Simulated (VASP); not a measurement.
**HRh6: single point with PBE**

HRh6, a slab with vacuum:

```xyz
14
Lattice="5.4166 0.0000 0.0000 -2.7083 4.6909 0.0000 0.0000 0.0000 22.2966" Properties=species:S:1:pos:R:3 pbc="T T T"
Rh    1.3541    0.7818    4.0000
Rh    0.0000    3.1273    4.0000
Rh    4.0624    0.7818    4.0000
Rh    2.7083    3.1273    4.0000
Rh    0.0000    1.5636    6.1489
Rh   -1.3541    3.9091    6.1489
Rh    2.7083    1.5636    6.1489
Rh    1.3541    3.9091    6.1489
Rh    0.0000    0.0000    8.2966
Rh   -1.3541    2.3455    8.2966
Rh    2.7083    0.0000    8.2966
Rh    1.3541    2.3455    8.2966
H     0.0000    1.9705    9.3866
H     0.0000    2.7205    9.3866
```

```json
{
  "Program": "VASP 6.6.1",
  "Task": "single point",
  "Functional": "PBE",
  "Potentials or basis": "VASP PAW PBE potentials, release 64 (Rh_pv, H)",
  "Cutoff": "520 eV",
  "k mesh": "6 × 6 × 1",
  "Occupations": "gaussian, width 0.1 eV",
  "Spin": "no spin polarisation",
  "Dipole correction": "yes",
  "Further INCAR settings": "ALGO = Normal; EDIFF = 1e-06; NBANDS = 104"
}
```

```json
{
  "Largest force": "4.744 eV/Å",
  "Band gap on the k mesh": "zero (bands 91 and 92 overlap by 0.86 eV)"
}
```

Forces on the atoms (eV/Å):
```
Rh  -0.090  0.015 -0.104
Rh   0.000 -0.042 -0.065
Rh   0.090  0.015 -0.104
Rh   0.000 -0.002  0.008
Rh   0.000 -0.092 -0.335
Rh  -0.055  0.068 -0.194
Rh   0.000  0.031  0.172
Rh   0.055  0.068 -0.194
Rh   0.000 -0.381 -0.107
Rh  -1.256 -0.081 -0.284
Rh   0.000  0.449 -0.163
Rh   1.256 -0.081 -0.284
H    0.000 -4.633  0.784
H    0.000  4.664  0.869
```

Levels at points of the mesh, in eV from the Fermi level:
```csv
k point,band 90,band 91,band 92,band 93,band 94,band 95
"(0.00, 0.00, 0.00)",0.37,0.50,0.50,0.53,0.55,0.80
"(0.50, 0.00, 0.00)",-0.46,-0.40,-0.36,-0.33,-0.17,0.16
"(0.00, 0.50, 0.00)",-0.52,-0.40,-0.34,-0.33,-0.14,0.17
```

It took 56 min on 1 thread of Intel(R) Xeon(R) Platinum 8488C (Sapphire Rapids), on a shared host, peak memory 0.9 GiB.
